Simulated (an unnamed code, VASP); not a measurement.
# One calculation of Sn2PbO3, two programs

```
Sn Pb O
1.0
     3.92089    0.00000    0.00000
     0.00000    3.92089    0.00000
     0.00000    0.00000   15.45242
Sn Pb O
4 2 6
Cartesian
  1.9604 1.9604 6.4131
  0.0000 0.0000 4.1299
  0.0000 0.0000 9.0601
  0.0000 0.0000 14.3275
  1.9604 1.9604 1.2522
  1.9604 1.9604 11.4350
  0.0000 1.9604 -0.0400
  0.0000 1.9604 5.2176
  0.0000 1.9604 10.1446
  1.9604 0.0000 -0.0400
  1.9604 0.0000 5.2176
  1.9604 0.0000 10.1446
```

Alike in both runs: functional PBE; k mesh 4 × 4 × 2; occupations gaussian, width 0.1 eV; no spin polarisation.

The unnamed code relaxed the structure, and its values are those at the end. VASP's run is a single point on that final structure, the one shown.

```csv
,VASP,unnamed code
version,VASP 6.6.1,unnamed code
potentials or method,"VASP PAW PBE potentials, release 64 (Sn_d, Pb_d, O)","scalar-relativistic, plane waves, PAW"
plane-wave cutoff (eV),520,420
valence electrons in the cell,120,120
```

The unnamed code gave:

```
gap on the k mesh at the Fermi level (eV) : 0.80
least direct gap on the mesh (eV)         : 1.57
pressure (GPa)                            : 0.2
rms of the force components (eV/Å)        : 0.005
```

Problem. Which values does VASP return?

Solution. gap on the k mesh at the Fermi level (eV): 0.81; least direct gap on the mesh (eV): 1.53; pressure (GPa): 0.3; rms of the force components (eV/Å): 0.028.

Spin-orbit coupling is off throughout.

Time and hardware:

|  | unnamed code | VASP |
| --- | --- | --- |
| wall time | 40 s | not given |
| run on | 1 thread | 1 core |
| processor | AMD EPYC 9B45 (Zen 5) | AMD EPYC 9R45 (Zen 5) |
| launch command | `dft run input.yaml --threads 1 --pin off --max-ram 2560MiB --backend cpu --events-out ev --progress --plain --runs-dir out` | `mpirun -np 1 vasp_std > vasp.out` |

Each time is that of a single run on a host shared with other jobs, which can slow it. The unnamed code's time covers its whole relaxation, of 7 steps. The unnamed code was a development build.
